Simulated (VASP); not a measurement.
**GaN: G0W0 quasiparticle levels with PBE**

Crystal: GaN.

```
Ga N
1.0
     0.00000    2.18148    2.18148
     2.18148    0.00000    2.18148
     2.18148    2.18148    0.00000
Ga N
1 1
Direct
  0.00000 0.00000 0.00000
  0.25000 0.25000 0.25000
```

| Property | Result |
| --- | --- |
| Program | VASP 6.6.1 |
| Task | G0W0 quasiparticle levels |
| Functional | PBE |
| Potentials or basis | VASP PAW PBE potentials, release 64 (Ga_d_GW, N_GW) |
| Cutoff | 500 eV |
| k mesh | 6 × 6 × 6 |
| Occupations | gaussian, width 0.01 eV |
| Spin | no spin polarisation |
| Dipole correction | no |
| GW scheme | G0W0 |
| GW iterations | 1 |
| Cutoff of the response function | 150 |
| Frequency points | 96 |
| Empty bands | 86 |
| Further INCAR settings | ALGO = EVGW0; EDIFF = 1e-08; NBANDS = 95 |

| Property | Result |
| --- | --- |
| Quasiparticle gap | 3.66 eV |
| Least direct quasiparticle gap | 3.66 eV |
| Band gap of the starting levels on the mesh | 2.36 eV |
| Least direct gap of the starting levels on the mesh | 2.36 eV |

It took 6.4 min on 1 thread of Intel(R) Xeon(R) Platinum 8259CL CPU @ 2.50GHz (Skylake/Cascade Lake), with other jobs on the host, peak memory 0.43 GiB.

Caveat: the k points lie up to 0.42 Å⁻¹ apart; bands, screening cutoff and mesh are small and nothing is extrapolated, so the quasiparticle values aren't converged; the structure was generated, so it needn't be the stable form of GaN.
